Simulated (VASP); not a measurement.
# Al2InAs3 in VASP: further runs

Runs on Al2InAs3. Level: PBE. Tasks: single point, relaxation of shape and atoms at fixed volume.

Everything below comes from runs of VASP 6.6.1. Logs are shortened: lines on timing, memory, paths and dates and some standing lists are left out, and cuts for length are marked.

## (1) The cell of the first run

The typed cell holds 12 atoms: a = 4.173 Å, b = 7.169 Å, c = 10.177 Å, α = 90.29°, β = 89.98°, γ = 89.90°.

## (2) Single point, PBE

The input, INCAR:

```
ALGO = Normal
EDIFF = 1E-6
ENCUT = 520
GGA = PE
ISIF = 2
ISMEAR = 0
LASPH = True
LCHARG = False
LREAL = False
LWAVE = False
NBANDS = 46
NELM = 80
PREC = Accurate
SIGMA = 0.1
```

The input, KPOINTS:

```
k-points
0
Gamma
  4 2 2
```

The input, POSCAR:

```
Al2InAs3
1.0
    4.1729739271      0.0035181610      0.0009079159
    0.0067548212      7.1685473304     -0.0182706829
    0.0019112560     -0.0259673499     10.1767673206
Al In As
4 2 6
Direct
    0.0001947343      0.0001990873      0.0069569919
    0.4997257923      0.5002478511      0.0067563381
    0.4997719884      0.1666314790      0.3271361512
   -0.0008950618      0.6665238018      0.3272511124
    0.0010110997      0.3333277203      0.6650153594
    0.5007915678      0.8336063359      0.6648697586
    0.0005641254     -0.0001014550      0.7651891116
    0.5008040161      0.5000538723      0.7650408329
   -0.0003859650      0.3330079434      0.4027718553
    0.4990384645      0.8330977612      0.4026410247
    0.4999259872      0.1667426306      0.0831418885
   -0.0005467487      0.6666629723      0.0832295754
```

Potentials or basis: VASP PAW PBE potentials, release 64 (Al, In_d, As).

Run with:

```sh
$ cat potpaw_PBE.64/Al/POTCAR potpaw_PBE.64/In_d/POTCAR potpaw_PBE.64/As/POTCAR > POTCAR
$ mpirun -np 1 vasp_std > vasp.out
```

OUTCAR:

```text
EDIFF = 1E-6
   ENCUT = 520
   GGA = PE
   ISIF = 2
   ISMEAR = 0
   LASPH = True
   LREAL = False
   NELM = 80
   PREC = Accurate

 ion  position               nearest neighbor table
   1  0.000  0.000  0.007-   7 2.46  12 2.52  11 2.52  11 2.53
   2  0.500  0.500  0.007-   8 2.46  11 2.52  12 2.52  12 2.53
   3  0.500  0.167  0.327-  11 2.48  10 2.52   9 2.52   9 2.52
   4  0.999  0.667  0.327-  12 2.48   9 2.52  10 2.52  10 2.52
   5  0.001  0.333  0.665-   7 2.60   8 2.61   8 2.61   9 2.67
   6  0.501  0.834  0.665-   8 2.60   7 2.61   7 2.61  10 2.67
   7  0.001  1.000  0.765-   1 2.46   5 2.60   6 2.61   6 2.61
   8  0.501  0.500  0.765-   2 2.46   6 2.60   5 2.61   5 2.61
   9  1.000  0.333  0.403-   4 2.52   3 2.52   3 2.52   5 2.67
  10  0.499  0.833  0.403-   3 2.52   4 2.52   4 2.52   6 2.67
  11  0.500  0.167  0.083-   3 2.48   2 2.52   1 2.52   1 2.53
  12  0.999  0.667  0.083-   4 2.48   1 2.52   2 2.52   2 2.53

  LATTYP: Found a triclinic cell.
 ALAT       =     8.2882683629
 B/A-ratio  =     0.5034797772
 C/A-ratio  =     1.2278560713
 COS(alpha) =     0.0004032236
 COS(beta)  =     0.0046141629
 COS(gamma) =     0.5019360872

  Lattice vectors:

 A1 = (   4.1662191059,  -7.1650291694,   0.0191785988)
 A2 = (   4.1729739271,   0.0035181610,   0.0009079159)
 A3 = (   0.0019112560,  -0.0259673499,  10.1767673206)

Analysis of symmetry for initial positions (statically):
=====================================================================
 Subroutine PRICEL returns:
 Original cell was already a primitive cell.

 Routine SETGRP: Setting up the symmetry group for a
 triclinic supercell.

 Subroutine GETGRP returns: Found  1 space group operations
 (whereof  1 operations were pure point group operations)
 out of a pool of  2 trial point group operations.

The static configuration has the point symmetry C_1 .

Analysis of symmetry for dynamics (positions and initial velocities):
=====================================================================
 Subroutine PRICEL returns:
 Original cell was already a primitive cell.

 Routine SETGRP: Setting up the symmetry group for a
 triclinic supercell.

 Subroutine GETGRP returns: Found  1 space group operations
 (whereof  1 operations were pure point group operations)
 out of a pool of  2 trial point group operations.

The dynamic configuration has the point symmetry C_1 .

 Subroutine INISYM returns: Found  1 space group operations
 (whereof  1 operations are pure point group operations),
 and found     1 'primitive' translations

----------------------------------------------------------------------------------------

                                     Primitive cell

  volume of cell :     304.4272

  direct lattice vectors                    reciprocal lattice vectors
     4.172973927  0.003518161  0.000907916     0.239637451 -0.000225923 -0.000045582
     0.006754821  7.168547330 -0.018270683    -0.000117687  0.139499295  0.000355973
     0.001911256 -0.025967350 10.176767321    -0.000021590  0.000250468  0.098263674

  length of vectors
     4.172975509  7.168573796 10.176800630     0.239637562  0.139499799  0.098263995

  position of ions in fractional coordinates (direct lattice)
     0.000194734  0.000199087  0.006956992
     0.499725792  0.500247851  0.006756338
     0.499771988  0.166631479  0.327136151
     0.999104938  0.666523802  0.327251112
     0.001011100  0.333327720  0.665015359
     0.500791568  0.833606336  0.664869759
     0.000564125  0.999898545  0.765189112
     0.500804016  0.500053872  0.765040833
     0.999614035  0.333007943  0.402771855
     0.499038465  0.833097761  0.402641025
     0.499925987  0.166742631  0.083141889
     0.999453251  0.666662972  0.083229575

  ion indices of the primitive-cell ions
   primitive index   ion index
                 1           1
                 2           2
                 3           3
                 4           4
                 5           5
                 6           6
                 7           7
                 8           8
                 9           9
                10          10
                11          11
                12          12

----------------------------------------------------------------------------------------

 KPOINTS: k-points

Automatic generation of k-mesh.
 Grid dimensions read from file:
 generate k-points for:    4    2    2

 Generating k-lattice:

  Cartesian coordinates                     Fractional coordinates (reciprocal lattice)
     0.059909363 -0.000056481 -0.000011395     0.250000000  0.000000000  0.000000000
    -0.000058843  0.069749648  0.000177986     0.000000000  0.500000000 -0.000000000
    -0.000010795  0.000125234  0.049131837     0.000000000  0.000000000  0.500000000

  Length of vectors
     0.059909391  0.069749899  0.049131998

  Shift w.r.t. Gamma in fractional coordinates (k-lattice)
     0.000000000  0.000000000  0.000000000

 Subroutine IBZKPT returns following result:
 ===========================================

 Found     12 irreducible k-points:

 Following reciprocal coordinates:
            Coordinates               Weight
  0.000000  0.000000  0.000000      1.000000
  0.250000  0.000000 -0.000000      2.000000
  0.500000  0.000000 -0.000000      1.000000
 -0.000000  0.500000  0.000000      1.000000
  0.250000  0.500000  0.000000      2.000000
  0.500000  0.500000  0.000000      1.000000
  0.000000 -0.000000  0.500000      1.000000
  0.250000  0.000000  0.500000      2.000000
  0.500000 -0.000000  0.500000      1.000000
 -0.000000  0.500000  0.500000      1.000000
  0.250000  0.500000  0.500000      2.000000
  0.500000  0.500000  0.500000      1.000000
   k-points           NKPTS =     12   k-points in BZ     NKDIM =     12   number of bands    NBANDS=     46
   number of dos      NEDOS =    301   number of ions     NIONS =     12
   total plane-waves  NPLWV = 138240
   dimension x,y,z NGX =    32 NGY =   54 NGZ =   80
   dimension x,y,z NGXF=    64 NGYF=  108 NGZF=  160
   ions per type =               4   2   6
   NGX,Y,Z   is equivalent  to a cutoff of  12.75, 12.52, 13.07 a.u.
   NGXF,Y,Z  is equivalent  to a cutoff of  25.50, 25.05, 26.14 a.u.
 SYSTEM =  unknown system
   PREC   = accura    normal or accurate (medium, high low for compatibility)
   ISTART =      0    job   : 0-new  1-cont  2-samecut
   ICHARG =      2    charge: 1-file 2-atom 10-const
   ISPIN  =      1    spin polarized calculation?
   LNONCOLLINEAR =      F non collinear calculations
   LSORBIT =      F    spin-orbit coupling
   LASPH  =      T    aspherical Exc in radial PAW
   ENCUT  =  520.0 eV  38.22 Ry    6.18 a.u.   7.76 13.33 18.92*2*pi/ulx,y,z
   NELM   =     80;   NELMIN=  2; NELMDL= -5     # of ELM steps
   EDIFF  = 0.1E-05   stopping-criterion for ELM
   LREAL  =      F    real-space projection
   EDIFFG = 0.1E-04   stopping-criterion for IOM
   NSW    =      0    number of steps for IOM
   IBRION =     -1    ionic relax: 0-MD 1-quasi-New 2-CG
   NFREE  =      0    steps in history (QN), initial steepest desc. (CG)
   ISIF   =      2    stress and relaxation
   ISYM   =      2    0-nonsym 1-usesym 2-fastsym
   POTIM  = 0.5000    time-step for ionic-motion
   TEBEG  =    0.0;   TEEND  =   0.0 temperature during run
   PSTRESS=    0.0 pullay stress
   NELECT =      68.0000    total number of electrons
   NUPDOWN=      -1.0000    fix difference up-down
   EMIN   =  10.00;   EMAX   =-10.00  energy-range for DOS
   EFERMI =   0.00;   METHOD = LEGACY
   ISMEAR =     0;   SIGMA  =   0.10  broadening in eV -4-tet -1-fermi 0-gaus
   EFERMI_NEDOS =   21; number of points for ismear=-14 and -15
   IALGO  =     38    algorithm
   IMIX   =      4    mixing-type and parameters
     AMIX     =   0.40;   BMIX     =  1.00
     AMIX_MAG =   1.60;   BMIX_MAG =  1.00
  volume/ion in A,a.u.               =      25.37       171.20
  Fermi-wavevector in a.u.,A,eV,Ry     =   0.993307  1.877077 13.424296  0.986658
  Thomas-Fermi vector in A             =   2.125179
   LORBIT       =      0    0 simple, 1 ext, 2 COOP (PROOUT), +10 PAW based schemes
   GGA     = PE    functional components
   LHFCALC =     F    Hartree Fock is set to
   AEXX    =    0.0000 exact exchange contribution
   IVDW    =     0    specifies the selected vdW correction
   LEPSILON=     F    determine dielectric tensor
   LRPA    =     F    only Hartree local field effects (RPA)
 non-spin polarized calculation
 Gauss-broadening in eV      SIGMA  =   0.10
  energy-cutoff  :      520.00
  volume of cell :      304.43
 maximum number of plane-waves:      8222
 NGX is ok and might be reduce to    32

 number of electron      68.0000014 magnetization

 Free energy of the ion-electron system (eV)
  ---------------------------------------------------
  ext. energy  EPLUGINS =         0.00000000
  ---------------------------------------------------
  free energy    TOTEN  =       -52.49751418 eV

  energy without entropy =      -52.49751385  energy(sigma->0) =      -52.49751402

 E-fermi :   4.3493     XC(G=0):  -8.8975

 val. band max:        4.0328109057   @ k =   0.0000   0.0000   0.0000
 cond. band min:       4.6651757724   @ k =   0.0000   0.0000   0.0000
 fundamental gap:      0.6323648666
 Fermi energy:         4.3492818570

 k-point     1 :       0.0000    0.0000    0.0000
  band No.  band energies     occupation
      1     -10.3910      2.00000
      2     -10.2984      2.00000
      3     -10.2456      2.00000
      4     -10.2429      2.00000
      5     -10.2230      2.00000
      6     -10.2041      2.00000
[... 38 lines left out ...]
     45       8.1289      0.00000
     46       8.1817      0.00000

 k-point     2 :       0.2500    0.0000   -0.0000
  band No.  band energies     occupation
      1     -10.3845      2.00000
      2     -10.3285      2.00000
      3     -10.2447      2.00000
      4     -10.2227      2.00000
      5     -10.2207      2.00000
      6     -10.2124      2.00000
[... 38 lines left out ...]
     45       8.4622      0.00000
     46       8.7104      0.00000

 k-point     3 :       0.5000    0.0000   -0.0000
  band No.  band energies     occupation
      1     -10.3780      2.00000
      2     -10.3771      2.00000
      3     -10.2277      2.00000
      4     -10.2270      2.00000
      5     -10.2096      2.00000
      6     -10.2091      2.00000
[... 38 lines left out ...]
     45       9.0813      0.00000
     46       9.0828      0.00000

 k-point     4 :      -0.0000    0.5000    0.0000
  band No.  band energies     occupation
      1     -10.3395      2.00000
      2     -10.3386      2.00000
      3     -10.2394      2.00000
      4     -10.2388      2.00000
      5     -10.2216      2.00000
      6     -10.2206      2.00000
[... 332 lines left out ...]
     45       8.5806      0.00000
     46       8.5824      0.00000

 k-point    11 :       0.2500    0.5000    0.5000
  band No.  band energies     occupation
      1     -10.3618      2.00000
      2     -10.3609      2.00000
      3     -10.2331      2.00000
      4     -10.2326      2.00000
      5     -10.2127      2.00000
      6     -10.2121      2.00000
[... 38 lines left out ...]
     45       8.7111      0.00000
     46       8.7146      0.00000

 k-point    12 :       0.5000    0.5000    0.5000
  band No.  band energies     occupation
      1     -10.3916      2.00000
      2     -10.3906      2.00000
      3     -10.2231      2.00000
      4     -10.2224      2.00000
      5     -10.2042      2.00000
      6     -10.2034      2.00000
[... 38 lines left out ...]
     45       8.3622      0.00000
     46       8.3789      0.00000

------------------------ aborting loop because EDIFF is reached ----------------------------------------

  FORCE on cell =-STRESS in cart. coord.  units (eV):
  Direction    XX          YY          ZZ          XY          YZ          ZX
  --------------------------------------------------------------------------------------
  -------------------------------------------------------------------------------------
  Total        0.2445994      0.2117571      0.1988962     -0.1556924      0.0021627     -0.0687283
  in kB        1.2873078      1.1144617      1.0467758     -0.8193972      0.0113823     -0.3617120
  external PRESSURE =       1.1495151 kB  Pullay stress =       0.0000000 kB

 VOLUME and BASIS-vectors are now :
 -----------------------------------------------------------------------------
  energy-cutoff  :      520.00
  volume of cell :      304.43
      direct lattice vectors                 reciprocal lattice vectors
     4.172973927  0.003518161  0.000907916     0.239637451 -0.000225923 -0.000045582
     0.006754821  7.168547330 -0.018270683    -0.000117687  0.139499295  0.000355973
     0.001911256 -0.025967350 10.176767321    -0.000021590  0.000250468  0.098263674

 POSITION                                       TOTAL-FORCE (eV/Angst)
 -----------------------------------------------------------------------------------
      0.00083      0.00125      0.07080         0.000860     -0.001731      0.002716
      2.08873      3.58763      0.06007         0.003690      0.001702      0.008817
      2.08729      1.18777      3.32660         0.003414     -0.000162     -0.000391
      4.17437      4.77302      3.31909         0.007905     -0.000639     -0.004228
      0.00774      2.37221      6.76162         0.008061      0.005127     -0.002329
      2.09669      5.96024      6.75145         0.006112     -0.003278     -0.001773
      0.01057      7.14795      7.76888        -0.009292      0.001640     -0.011339
      2.09468      3.56656      7.77696        -0.012804      0.001786     -0.013919
      4.17438      2.38024      4.09374        -0.004354     -0.000184      0.010639
      2.08887      5.96340      4.08282        -0.001817     -0.000480      0.013829
      2.08746      1.19490      0.84352        -0.002224     -0.001154     -0.000075
      4.17535      4.78036      0.83574         0.000450     -0.002627     -0.001947
 -----------------------------------------------------------------------------------
    total drift:                               -0.000242     -0.000038      0.000377

  FREE ENERGIE OF THE ION-ELECTRON SYSTEM (eV)
  ---------------------------------------------------
  free  energy   TOTEN  =       -52.4975141828 eV

  energy  without entropy=      -52.4975138547  energy(sigma->0) =      -52.49751402
```

Run time: 1.7 min. Hardware: 1 thread of Intel Xeon 6975P-C (Granite Rapids), shared host; peak memory 0.42 GiB.

What came out:

```yaml
Free_energy: -52.4975 eV
Pressure: 0.1 GPa
Largest_force: 0.019 eV/Å
Band_gap_on_the_k_mesh: 0.63 eV
```

Forces on the atoms (eV/Å):
```
Al   0.001 -0.002  0.003
Al   0.004  0.002  0.009
Al   0.003  0.000  0.000
Al   0.008 -0.001 -0.004
In   0.008  0.005 -0.002
In   0.006 -0.003 -0.002
As  -0.009  0.002 -0.011
As  -0.013  0.002 -0.014
As  -0.004  0.000  0.011
As  -0.002  0.000  0.014
As  -0.002 -0.001  0.000
As   0.000 -0.003 -0.002
```

Stress tensor (GPa, compression positive):
```
 0.13 -0.08 -0.04
-0.08  0.11  0.00
-0.04  0.00  0.10
```

Levels at points of the mesh, in eV from the valence-band top:
```tsv
k point	band 30	band 31	band 32	band 33	band 34	band 35	band 36	band 37	band 38	band 39
(0.00, 0.00, 0.00)	-0.95	-0.90	-0.34	-0.05	0.00	0.63	1.17	1.31	1.73	1.81
(0.50, 0.00, 0.00)	-2.18	-2.04	-2.04	-1.17	-1.17	2.21	2.21	2.55	2.55	2.88
(0.00, 0.50, 0.00)	-1.34	-0.91	-0.91	-0.77	-0.76	2.00	2.00	2.17	2.17	2.78
(0.50, 0.50, 0.00)	-2.26	-1.67	-1.66	-1.24	-1.22	1.21	1.21	1.87	1.87	2.28
(0.00, 0.00, 0.50)	-1.04	-0.84	-0.79	-0.14	-0.09	1.22	1.24	1.47	1.64	1.96
(0.50, 0.00, 0.50)	-2.41	-1.80	-1.80	-1.70	-1.70	2.45	2.45	2.88	2.89	3.87
(0.00, 0.50, 0.50)	-1.55	-1.36	-1.36	-0.60	-0.60	1.82	1.82	2.06	2.06	2.49
(0.50, 0.50, 0.50)	-1.98	-1.14	-1.14	-0.99	-0.97	1.25	1.27	1.53	1.54	2.13
```

Caveat: the k points lie up to 0.44 Å⁻¹ apart; semilocal functionals underestimate gaps, and a narrow one can read as zero; spin-orbit coupling is left out, which moves the levels of the heavy elements.

## (3) Single point, PBE

The input, INCAR:

```
SYSTEM = Al2InAs3
  PREC = Accurate
  ENCUT = 520
  EDIFF = 1E-6
  ISMEAR = 0
  SIGMA = 0.1
  LREAL = .FALSE.
  LASPH = .TRUE.
  NELM = 60
  ALGO = Normal
  ISIF = 2
  LWAVE = .FALSE.
  LCHARG = .TRUE.
  GGA = PE
  LELF = .TRUE.
  LVHAR = .TRUE.
  NBANDS = 46
```

The input, KPOINTS:

```
regular mesh
0
G
  4 2 2
  0 0 0
```

The input, POSCAR:

```
Al2InAs3
1.0
    4.1554142228      0.0000000000      0.0000000000
    0.0000000000      7.1973885604      0.0000000000
    0.0000000000      0.0000000000     10.1899816000
Al In As
4 2 6
Direct
    0.0000000000      0.0000000000      0.0067530000
    0.5000000000      0.5000000000      0.0067530000
    0.5000000000      0.1666666667      0.3272110000
    0.0000000000      0.6666666667      0.3272110000
    0.0000000000      0.3333333333      0.6649550000
    0.5000000000      0.8333333333      0.6649550000
    0.0000000000      0.0000000000      0.7648440000
    0.5000000000      0.5000000000      0.7648440000
    0.0000000000      0.3333333333      0.4030270000
    0.5000000000      0.8333333333      0.4030270000
    0.5000000000      0.1666666667      0.0832100000
    0.0000000000      0.6666666667      0.0832100000
```

Potentials or basis: VASP PAW PBE potentials, release 64 (Al, In_d, As).

Run with:

```sh
$ cat potpaw_PBE.64/Al/POTCAR potpaw_PBE.64/In_d/POTCAR potpaw_PBE.64/As/POTCAR > POTCAR
$ mpirun -np 1 vasp_std > vasp.out
```

It took 1.8 min on 1 thread of Intel Xeon 6975P-C (Granite Rapids), shared host; peak memory 0.42 GiB.

It converged, with:

- Free energy: -52.4951 eV
- Pressure: 0.1 GPa
- Largest force: 0.038 eV/Å
- Band gap on the k mesh: 0.65 eV

Forces on the atoms (eV/Å):
```
Al   0.000 -0.011 -0.012
Al   0.000 -0.011 -0.012
Al   0.000 -0.013 -0.004
Al   0.000 -0.013 -0.004
In   0.000 -0.022 -0.010
In   0.000 -0.022 -0.010
As   0.000  0.026  0.027
As   0.000  0.026  0.027
As   0.000  0.010 -0.007
As   0.000  0.010 -0.007
As   0.000  0.011  0.006
As   0.000  0.011  0.006
```

Stress tensor (GPa, compression positive):
```
 0.43  0.00  0.00
 0.00 -0.19 -0.05
 0.00 -0.05 -0.07
```

Levels at points of the mesh, in eV from the valence-band top:
```
           k point  band 31  band 32  band 33  band 34  band 35  band 36  band 37  band 38
(0.00, 0.00, 0.00)    -0.89    -0.32     0.00     0.00     0.65     1.22     1.34     1.75
(0.50, 0.00, 0.00)    -2.03    -2.03    -1.13    -1.13     2.22     2.22     2.54     2.54
(0.00, 0.50, 0.00)    -0.90    -0.90    -0.71    -0.71     2.05     2.05     2.21     2.21
(0.50, 0.50, 0.00)    -1.66    -1.66    -1.23    -1.23     1.22     1.22     1.87     1.87
(0.00, 0.00, 0.50)    -0.79    -0.79    -0.09    -0.09     1.26     1.27     1.54     1.66
(0.50, 0.00, 0.50)    -1.77    -1.77    -1.68    -1.68     2.46     2.46     2.89     2.89
(0.00, 0.50, 0.50)    -1.36    -1.36    -0.55    -0.55     1.87     1.87     2.12     2.12
(0.50, 0.50, 0.50)    -1.11    -1.11    -0.98    -0.98     1.26     1.26     1.54     1.54
```

Caveat: the k points lie up to 0.44 Å⁻¹ apart; semilocal functionals underestimate gaps, and a narrow one can read as zero; spin-orbit coupling is left out, which moves the levels of the heavy elements.

[end of part 1 of 2]
